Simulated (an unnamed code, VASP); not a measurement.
# Two plane-wave programs on EuBe3

File INCAR:

```
SYSTEM = EuBe3
  PREC = Accurate
  ENCUT = 600
  EDIFF = 1E-6
  ISMEAR = 0
  SIGMA = 0.1
  LREAL = .False.
  LASPH = .True.
  NELM = 150
  ALGO = Normal
  ISIF = 3
  LWAVE = .False.
  LCHARG = .False.
  ISPIN = 2
  MAGMOM = 7 0 0 0
  LORBIT = 11
  LMAXMIX = 6
  GGA = PE
  IBRION = 2
  NSW = 90
  EDIFFG = -0.04
```

Contents of KPOINTS:

```
regular mesh
0
Gamma
  6 6 6
  0 0 0
```

POSCAR

```
EuBe3
1.0
    3.7137152000      0.0000000000      0.0000000000
    0.0000000000      3.7137152000      0.0000000000
    0.0000000000      0.0000000000      3.7137152000
Eu Be
1 3
Direct
    0.0000000000      0.0000000000      0.0000000000
    0.5000000000      0.0000000000      0.5000000000
    0.0000000000      0.5000000000      0.5000000000
    0.5000000000      0.5000000000      0.0000000000
```

Input for the unnamed code:

```yaml
crystal:
  lattice:
    - [3.7137152, 0.0, 0.0]
    - [0.0, 3.7137152, 0.0]
    - [0.0, 0.0, 3.7137152]
  atoms:
    - { symbol: Eu, position: [0.0, 0.0, 0.0], spin: 7.0 }
    - { symbol: Be, position: [0.5, 0.0, 0.5] }
    - { symbol: Be, position: [0.0, 0.5, 0.5] }
    - { symbol: Be, position: [0.5, 0.5, 0.0] }
basis:
  ecutwfc: 420
kpoints:
  mp_grid: { grid: [6, 6, 6] }
hamiltonian:
  xc: pbe
scf:
  occupations: { method: gaussian, width: 0.1 }
  lower_state_search: "off"
output:
  forces: true
  stress: true
  eigenvalues: true
  populations: true
magnetization:
  spin_polarized: true
relax:
  adjacent_minimum: "off"
  f_tol: 0.04
  max_steps: 70
  cell: { stress_tol: 0.4 }
```

Change from the starting cell: species swapped into the HoPd3 type (Pm-3m, No. 221).

Alike in both runs: task relaxation of cell and atoms; functional PBE; k mesh 6 × 6 × 6; occupations gaussian, width 0.1 eV; collinear spin.

```csv
,VASP,unnamed code
version,VASP 6.6.1,unnamed code
potentials or method,"VASP PAW PBE potentials, release 64 (Eu, Be), cutoff 600 eV","scalar-relativistic, plane waves, PAW"
valence electrons in the cell,23,23
```

VASP gave:

* gap on the k mesh at the Fermi level, each at its own relaxed structure (eV): none
* net moment per atom (μB): 1.91
* size of the moment on the site where the two differ most (μB): 6.51
* relaxed volume (Å³/atom): 16.49
* relaxed length of the cell vector where the two differ most in proportion (Å): 4.041

Estimate the unnamed code's values.

gap on the k mesh at the Fermi level, each at its own relaxed structure (eV): none; net moment per atom (μB): 1.91; size of the moment on the site where the two differ most (μB): 6.59; relaxed volume (Å³/atom): 16.51; relaxed length of the cell vector where the two differ most in proportion (Å): 4.042.

Site moments also hang on the region over which each program counts them. A gap of «none» marks a metal or a gap that the smearing closes.

Spin-orbit coupling is off throughout. Noted on VASP's run: the volume moved by over 15 %.

Run times:

- unnamed code: 18 s of wall time on 1 thread of an Intel Xeon at 2.8 GHz (Skylake/Cascade Lake), started by `dft run input.yaml --threads 1 --pin off --max-ram 2048MiB --backend cpu --events-out ev --progress --plain --runs-dir out`.

Each run was timed once on a host shared with other jobs, which can slow it. The unnamed code's time covers its whole relaxation, of 5 steps. The unnamed code was a development build.
